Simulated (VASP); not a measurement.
# PbF2 (Aea2) in VASP: a series of runs

Runs on PbF2. Level: PBEsol. Tasks: single point.

Program: VASP 6.6.1. These are calculated values, not measurements. Logs are shortened: lines on timing, memory, paths and dates and some standing lists are left out, and cuts for length are marked.

**1. The cell of the first run**

It takes space group Aea2 (No. 41, orthorhombic). The conventional cell has a = 5.901 Å, b = 5.882 Å, c = 5.900 Å, α = 90.00°, β = 90.00°, γ = 90.00°. Within 3.3 Å of Pb (site symmetry 2) lie 8 F at 2.49 to 2.67 Å. Within 3.3 Å of F (site symmetry 1) lie 4 Pb at 2.49 to 2.67 Å and 6 F at 2.95 Å.

**2. Single point, PBEsol**

The input, INCAR:

```
SYSTEM = PbF2
PREC = Accurate
ENCUT = 520
EDIFF = 1E-6
ISMEAR = 0
SIGMA = 0.01
LREAL = .FALSE.
LASPH = .TRUE.
NELM = 100
ALGO = Normal
ISIF = 2
LWAVE = .FALSE.
LCHARG = .FALSE.
GGA = PS
NBANDS = 37
```

The input, KPOINTS:

```
regular mesh
0
G
  4 6 6
  0 0 0
```

The input, POSCAR:

```
PbF2
1.0
    5.9010815757      0.0000000000      0.0000000000
    0.0000000000      2.9407664777      2.9498129554
    0.0000000000     -2.9407664777      2.9498129554
Pb F
2 4
Direct
    0.5000000000      0.9774790000      0.9774790000
    0.0000000000      0.4774790000      0.4774790000
    0.7647730000      0.9736080000      0.4586660000
    0.2352270000      0.4586660000      0.9736080000
    0.7352270000      0.4736080000      0.9586660000
    0.2647730000      0.9586660000      0.4736080000
```

Potentials or basis: VASP PAW PBE potentials, release 64 (Pb_d, F).

On the command line:

```
cat potpaw_PBE.64/Pb_d/POTCAR potpaw_PBE.64/F/POTCAR > POTCAR
mpirun -np 1 vasp_std > vasp.out
```

OUTCAR:

```text
SYSTEM = PbF2
   PREC = Accurate
   ENCUT = 520
   EDIFF = 1E-6
   ISMEAR = 0
   LREAL = .FALSE.
   LASPH = .TRUE.
   NELM = 100
   ISIF = 2
   GGA = PS

 ion  position               nearest neighbor table
   1  0.500  0.977  0.977-   5 2.49   6 2.49   6 2.52   5 2.52   3 2.54   4 2.54   4 2.67   3 2.67

   2  0.000  0.477  0.477-   3 2.49   4 2.49   4 2.52   3 2.52   5 2.54   6 2.54   5 2.67   6 2.67

   3  0.765  0.974  0.459-   2 2.49   2 2.52   1 2.54   1 2.67
   4  0.235  0.459  0.974-   2 2.49   2 2.52   1 2.54   1 2.67
   5  0.735  0.474  0.959-   1 2.49   1 2.52   2 2.54   2 2.67
   6  0.265  0.959  0.474-   1 2.49   1 2.52   2 2.54   2 2.67

  LATTYP: Found a base centered orthorhombic cell.
 ALAT       =     5.8815329554
 B/A-ratio  =     1.0030762312
 C/A-ratio  =     1.0033237288

  Lattice vectors:

 A1 = (   0.0000000000,   2.9407664777,  -2.9498129554)
 A2 = (   0.0000000000,   2.9407664777,   2.9498129554)
 A3 = (   5.9010815757,   0.0000000000,   0.0000000000)

Analysis of symmetry for initial positions (statically):
=====================================================================
 Subroutine PRICEL returns:
 Original cell was already a primitive cell.

 Routine SETGRP: Setting up the symmetry group for a
 base centered orthorhombic supercell.

 Subroutine GETGRP returns: Found  4 space group operations
 (whereof  2 operations were pure point group operations)
 out of a pool of  8 trial point group operations.

The static configuration has the point symmetry C_2 .
 The point group associated with its full space group is C_2v.

Analysis of symmetry for dynamics (positions and initial velocities):
=====================================================================
 Subroutine PRICEL returns:
 Original cell was already a primitive cell.

 Routine SETGRP: Setting up the symmetry group for a
 base centered orthorhombic supercell.

 Subroutine GETGRP returns: Found  4 space group operations
 (whereof  2 operations were pure point group operations)
 out of a pool of  8 trial point group operations.

The dynamic configuration has the point symmetry C_2 .
 The point group associated with its full space group is C_2v.

 Subroutine INISYM returns: Found  4 space group operations
 (whereof  2 operations are pure point group operations),
 and found     1 'primitive' translations

----------------------------------------------------------------------------------------

                                     Primitive cell

  volume of cell :     102.3804

  direct lattice vectors                    reciprocal lattice vectors
     5.901081576  0.000000000  0.000000000     0.169460460  0.000000000  0.000000000
     0.000000000  2.940766478  2.949812955     0.000000000  0.170023701  0.169502273
     0.000000000 -2.940766478  2.949812955     0.000000000 -0.170023701  0.169502273

  length of vectors
     5.901081576  4.165273574  4.165273574     0.169460460  0.240081401  0.240081401

  position of ions in fractional coordinates (direct lattice)
     0.500000000  0.977479000  0.977479000
     0.000000000  0.477479000  0.477479000
     0.764773000  0.973608000  0.458666000
     0.235227000  0.458666000  0.973608000
     0.735227000  0.473608000  0.958666000
     0.264773000  0.958666000  0.473608000

  ion indices of the primitive-cell ions
   primitive index   ion index
                 1           1
                 2           2
                 3           3
                 4           4
                 5           5
                 6           6

----------------------------------------------------------------------------------------

 KPOINTS: regular mesh

Automatic generation of k-mesh.
 Grid dimensions read from file:
 generate k-points for:    4    6    6

 Generating k-lattice:

  Cartesian coordinates                     Fractional coordinates (reciprocal lattice)
     0.042365115  0.000000000  0.000000000     0.250000000  0.000000000  0.000000000
     0.000000000  0.028337283  0.028250379     0.000000000  0.166666667  0.000000000
     0.000000000 -0.028337283  0.028250379     0.000000000  0.000000000  0.166666667

  Length of vectors
     0.042365115  0.040013567  0.040013567

  Shift w.r.t. Gamma in fractional coordinates (k-lattice)
     0.000000000  0.000000000  0.000000000

 Subroutine IBZKPT returns following result:
 ===========================================

 Found     39 irreducible k-points:

 Following reciprocal coordinates:
            Coordinates               Weight
  0.000000  0.000000  0.000000      1.000000
  0.250000  0.000000  0.000000      2.000000
  0.500000  0.000000  0.000000      1.000000
  0.000000  0.166667  0.000000      4.000000
  0.250000  0.166667  0.000000      8.000000
  0.500000  0.166667  0.000000      4.000000
[... 16 lines left out ...]
  0.250000 -0.333333  0.166667      8.000000
  0.500000 -0.333333  0.166667      4.000000
 [... further k-points ...]
   k-points           NKPTS =     39   k-points in BZ     NKDIM =     39   number of bands    NBANDS=     37
   number of dos      NEDOS =    301   number of ions     NIONS =      6
   total plane-waves  NPLWV =  49152
   dimension x,y,z NGX =    48 NGY =   32 NGZ =   32
   dimension x,y,z NGXF=    96 NGYF=   64 NGZF=   64
   ions per type =               2   4
   NGX,Y,Z   is equivalent  to a cutoff of  13.52, 12.77, 12.77 a.u.
   NGXF,Y,Z  is equivalent  to a cutoff of  27.05, 25.54, 25.54 a.u.
 SYSTEM =  PbF2
   PREC   = accura    normal or accurate (medium, high low for compatibility)
   ISTART =      0    job   : 0-new  1-cont  2-samecut
   ICHARG =      2    charge: 1-file 2-atom 10-const
   ISPIN  =      1    spin polarized calculation?
   LNONCOLLINEAR =      F non collinear calculations
   LSORBIT =      F    spin-orbit coupling
   LASPH  =      T    aspherical Exc in radial PAW
   ENCUT  =  520.0 eV  38.22 Ry    6.18 a.u.  10.97  7.74  7.74*2*pi/ulx,y,z
   NELM   =    100;   NELMIN=  2; NELMDL= -5     # of ELM steps
   EDIFF  = 0.1E-05   stopping-criterion for ELM
   LREAL  =      F    real-space projection
   EDIFFG = 0.1E-04   stopping-criterion for IOM
   NSW    =      0    number of steps for IOM
   IBRION =     -1    ionic relax: 0-MD 1-quasi-New 2-CG
   NFREE  =      0    steps in history (QN), initial steepest desc. (CG)
   ISIF   =      2    stress and relaxation
   ISYM   =      2    0-nonsym 1-usesym 2-fastsym
   POTIM  = 0.5000    time-step for ionic-motion
   TEBEG  =    0.0;   TEEND  =   0.0 temperature during run
   PSTRESS=    0.0 pullay stress
   NELECT =      56.0000    total number of electrons
   NUPDOWN=      -1.0000    fix difference up-down
   EMIN   =  10.00;   EMAX   =-10.00  energy-range for DOS
   EFERMI =   0.00;   METHOD = LEGACY
   ISMEAR =     0;   SIGMA  =   0.01  broadening in eV -4-tet -1-fermi 0-gaus
   EFERMI_NEDOS =   21; number of points for ismear=-14 and -15
   IALGO  =     38    algorithm
   IMIX   =      4    mixing-type and parameters
     AMIX     =   0.40;   BMIX     =  1.00
     AMIX_MAG =   1.60;   BMIX_MAG =  1.00
  volume/ion in A,a.u.               =      17.06       115.15
  Fermi-wavevector in a.u.,A,eV,Ry     =   1.338850  2.530060 24.388710  1.792520
  Thomas-Fermi vector in A             =   2.467288
   LORBIT       =      0    0 simple, 1 ext, 2 COOP (PROOUT), +10 PAW based schemes
   GGA     = PS    functional components
   LHFCALC =     F    Hartree Fock is set to
   AEXX    =    0.0000 exact exchange contribution
   IVDW    =     0    specifies the selected vdW correction
   LEPSILON=     F    determine dielectric tensor
   LRPA    =     F    only Hartree local field effects (RPA)
 non-spin polarized calculation
 Gauss-broadening in eV      SIGMA  =   0.01
  energy-cutoff  :      520.00
  volume of cell :      102.38
 maximum number of plane-waves:      2778
 NGX is ok and might be reduce to    48

 number of electron      56.0000023 magnetization

 Free energy of the ion-electron system (eV)
  ---------------------------------------------------
  ext. energy  EPLUGINS =         0.00000000
  ---------------------------------------------------
  free energy    TOTEN  =       -29.84802325 eV

  energy without entropy =      -29.84802325  energy(sigma->0) =      -29.84802325

 E-fermi :   2.0629     XC(G=0):  -9.7457

 val. band max:        1.9845856167   @ k =   0.5000   0.5000   0.5000
 cond. band min:       6.2572516240   @ k =   0.0000   0.0000   0.0000
 fundamental gap:      4.2726660073
 Fermi energy:         2.0629123483

 k-point     1 :       0.0000    0.0000    0.0000
  band No.  band energies     occupation
      1     -19.1875      2.00000
      2     -18.8855      2.00000
      3     -18.7722      2.00000
      4     -18.5249      2.00000
      5     -12.4340      2.00000
      6     -12.4320      2.00000
[... 29 lines left out ...]
     36      12.4728      0.00000
     37      15.9273      0.00000

 k-point     2 :       0.2500    0.0000    0.0000
  band No.  band energies     occupation
      1     -19.1449      2.00000
      2     -18.9317      2.00000
      3     -18.7375      2.00000
      4     -18.5630      2.00000
      5     -12.4233      2.00000
      6     -12.4200      2.00000
[... 29 lines left out ...]
     36      13.5716      0.00000
     37      15.8339      0.00000

 k-point     3 :       0.5000    0.0000    0.0000
  band No.  band energies     occupation
      1     -19.0398      2.00000
      2     -19.0398      2.00000
      3     -18.6517      2.00000
      4     -18.6517      2.00000
      5     -12.3892      2.00000
      6     -12.3892      2.00000
[... 29 lines left out ...]
     36      13.0195      0.00000
     37      17.3514      0.00000

 k-point     4 :       0.0000    0.1667    0.0000
  band No.  band energies     occupation
      1     -19.1492      2.00000
      2     -18.8699      2.00000
      3     -18.7884      2.00000
      4     -18.5593      2.00000
      5     -12.4277      2.00000
      6     -12.4185      2.00000
[... 29 lines left out ...]
     36      13.5404      0.00000
     37      16.2903      0.00000
[... 683 lines left out ...]
      1     -19.0248      2.00000
      2     -18.8444      2.00000
      3     -18.8170      2.00000
      4     -18.6646      2.00000
      5     -12.3919      2.00000
      6     -12.3885      2.00000
[... 29 lines left out ...]
     36      13.2485      0.00000
     37      16.2019      0.00000

 k-point    23 :       0.2500   -0.3333    0.1667
  band No.  band energies     occupation
      1     -18.9957      2.00000
      2     -18.8539      2.00000
      3     -18.8131      2.00000
      4     -18.6911      2.00000
      5     -12.3991      2.00000
      6     -12.3934      2.00000
[... 29 lines left out ...]
     36      13.5923      0.00000
     37      15.9746      0.00000

 k-point    24 :       0.5000   -0.3333    0.1667
  band No.  band energies     occupation
      1     -18.9251      2.00000
      2     -18.9243      2.00000
      3     -18.7539      2.00000
      4     -18.7530      2.00000
      5     -12.3995      2.00000
      6     -12.3953      2.00000
[... 29 lines left out ...]
     36      13.6591      0.00000
     37      15.5685      0.00000

 [... further k-points ...]

------------------------ aborting loop because EDIFF is reached ----------------------------------------

  FORCE on cell =-STRESS in cart. coord.  units (eV):
  Direction    XX          YY          ZZ          XY          YZ          ZX
  --------------------------------------------------------------------------------------
  -------------------------------------------------------------------------------------
  Total        0.1485767      0.2434566      0.1778434      0.0000000      0.0000000      0.0000000
  in kB        2.3251163      3.8099168      2.7831178      0.0000000      0.0000000      0.0000000
  external PRESSURE =       2.9727169 kB  Pullay stress =       0.0000000 kB

 VOLUME and BASIS-vectors are now :
 -----------------------------------------------------------------------------
  energy-cutoff  :      520.00
  volume of cell :      102.38
      direct lattice vectors                 reciprocal lattice vectors
     5.901081576  0.000000000  0.000000000     0.169460460  0.000000000  0.000000000
     0.000000000  2.940766478  2.949812955     0.000000000  0.170023701  0.169502273
     0.000000000 -2.940766478  2.949812955     0.000000000 -0.170023701  0.169502273

 POSITION                                       TOTAL-FORCE (eV/Angst)
 -----------------------------------------------------------------------------------
      2.95054      0.00000      5.76676         0.000000      0.000000     -0.072668
      0.00000      0.00000      2.81695         0.000000      0.000000     -0.072668
      4.51299      1.51432      4.22494        -0.077032     -0.052070      0.036334
      1.38809     -1.51432      4.22494         0.077032      0.052070      0.036334
      4.33863     -1.42644      4.22494         0.077032     -0.052070      0.036334
      1.56245      1.42644      4.22494        -0.077032      0.052070      0.036334
 -----------------------------------------------------------------------------------
    total drift:                                0.000000     -0.000001      0.000903

  FREE ENERGIE OF THE ION-ELECTRON SYSTEM (eV)
  ---------------------------------------------------
  free  energy   TOTEN  =       -29.8480232490 eV

  energy  without entropy=      -29.8480232490  energy(sigma->0) =      -29.84802325
```

Wall time 85 s (1 thread of Intel Xeon Platinum 8488C (Sapphire Rapids), shared host); peak memory 0.27 GiB.

Results:

- Free energy: -29.8480 eV
- Pressure: 0.3 GPa
- Largest force: 0.100 eV/Å
- Band gap on the k mesh: 4.27 eV

Forces on the atoms (eV/Å):
```
Pb   0.000  0.000 -0.073
Pb   0.000  0.000 -0.073
F   -0.077 -0.052  0.036
F    0.077  0.052  0.036
F    0.077 -0.052  0.036
F   -0.077  0.052  0.036
```

Caveat: the PAW data sets were made with another functional, which shifts forces and pressure a little; spin-orbit coupling is left out, which moves the levels of the heavy elements.

**3. Single point, PBEsol**

This run uses another cell than the first one, of 17.43 Å³/atom.

The input, INCAR:

```
PREC = Accurate
ENCUT = 520
EDIFF = 1E-6
ISMEAR = 0
SIGMA = 0.01
LREAL = False
LASPH = True
NELM = 60
ALGO = Normal
ISIF = 2
LWAVE = False
LCHARG = False
GGA = PS
NBANDS = 37
```

The input, KPOINTS:

```
regular mesh
0
Gamma
  4 6 6
```

POSCAR: that of step 2 with these lines changed.

```diff
@@ -2,5 +2,5 @@
 1.0
-    5.9010815757      0.0000000000      0.0000000000
-    0.0000000000      2.9407664777      2.9498129554
-    0.0000000000     -2.9407664777      2.9498129554
+    5.9426398575      0.0000000000      0.0000000000
+    0.0000000000      2.9614767831      2.9705869705
+    0.0000000000     -2.9614767831      2.9705869705
 Pb F
```

Potentials or basis: VASP PAW PBE potentials, release 64 (Pb_d, F).

On the command line:

```
cat potpaw_PBE.64/Pb_d/POTCAR potpaw_PBE.64/F/POTCAR > POTCAR
mpirun -np 1 vasp_std > vasp.out
```

Wall time 90 s (1 thread of Intel Xeon Platinum 8488C (Sapphire Rapids), shared host); peak memory 0.28 GiB.

Results (log left out):

| Item | Value |
| --- | --- |
| Free energy | -29.8458 eV |
| Pressure | -1.3 GPa |
| Largest force | 0.082 eV/Å |
| Band gap on the k mesh | 4.28 eV |

Forces on the atoms (eV/Å):
```
Pb   0.000  0.000 -0.055
Pb   0.000  0.000 -0.055
F   -0.062 -0.045  0.027
F    0.062  0.045  0.027
F    0.062 -0.045  0.027
F   -0.062  0.045  0.027
```

Stress tensor (GPa, compression positive):
```
-1.32  0.00  0.00
 0.00 -1.19  0.00
 0.00  0.00 -1.29
```

Levels at points of the mesh, in eV from the valence-band top:
```
           k point  band 24  band 25  band 26  band 27  band 28  band 29  band 30  band 31  band 32  band 33
(0.00, 0.00, 0.00)    -1.98    -1.62    -1.59    -1.53    -0.18     4.28     6.62     6.69     6.69     7.78
(0.50, 0.00, 0.00)    -1.82    -1.69    -1.69    -0.99    -0.99     4.93     4.93     7.29     7.29     7.30
(0.00, 0.50, 0.00)    -2.07    -1.67    -1.67    -0.26    -0.26     5.36     5.36     6.63     6.63     7.54
(0.50, 0.50, 0.00)    -2.16    -2.15    -2.15    -0.06    -0.06     4.91     4.91     7.47     7.47     7.64
(0.00, 0.50, 0.50)    -1.57    -1.57    -1.56    -0.15    -0.13     4.29     4.29     7.66     7.76     7.77
(0.50, 0.50, 0.50)    -1.64    -1.52    -1.52     0.00     0.00     5.93     5.93     5.93     5.93     7.36
```

Caveat: the PAW data sets were made with another functional, which shifts forces and pressure a little; spin-orbit coupling is left out, which moves the levels of the heavy elements.
